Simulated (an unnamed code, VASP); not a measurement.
## Two plane-wave programs on ZrO5

```
Zr O
1.0
     4.29778    0.00000    0.00000
    -2.14889    3.72198    0.00000
     0.00000    0.00000    5.55312
Zr O
1 5
Direct
  0.00000 0.00000 0.00000
  0.50000 0.00000 0.00000
  0.00000 0.50000 0.00000
  0.50000 0.50000 0.00000
  0.00000 0.00000 0.38573
  0.00000 0.00000 0.61427
```

Alike in both runs: functional PBE; k mesh 6 × 6 × 4; occupations gaussian, width 0.1 eV; no spin polarisation.

The unnamed code relaxed the structure, and its values are those at the end. VASP's run is a single point on that final structure, the one shown.

|  | VASP | unnamed code |
| --- | --- | --- |
| version | VASP 6.6.1 | unnamed code |
| potentials or method | VASP PAW PBE potentials, release 64 (Zr_sv, O_h) | scalar-relativistic, plane waves, PAW |
| plane-wave cutoff (eV) | 1340 | 420 |
| valence electrons in the cell | 42 | 42 |

VASP gave:

```
gap on the k mesh at the Fermi level (eV) : none
pressure (GPa)                            : -0.1
rms of the force components (eV/Å)        : 0.007
```

Which values does the unnamed code return?

gap on the k mesh at the Fermi level (eV): none; pressure (GPa): 0.0; rms of the force components (eV/Å): 0.005.

A gap of «none» marks a metal or a gap that the smearing closes.

How long it took:

- unnamed code: 83 s of wall time on 1 thread of an Arm Neoverse V1, started by `dft run input.yaml --threads 1 --pin off --max-ram 2560MiB --backend cpu --events-out ev --progress --plain --runs-dir out`.

Each run was timed once on a host shared with other jobs, which can slow it. The unnamed code's time covers its whole relaxation, of 15 steps. The unnamed code was a development build.
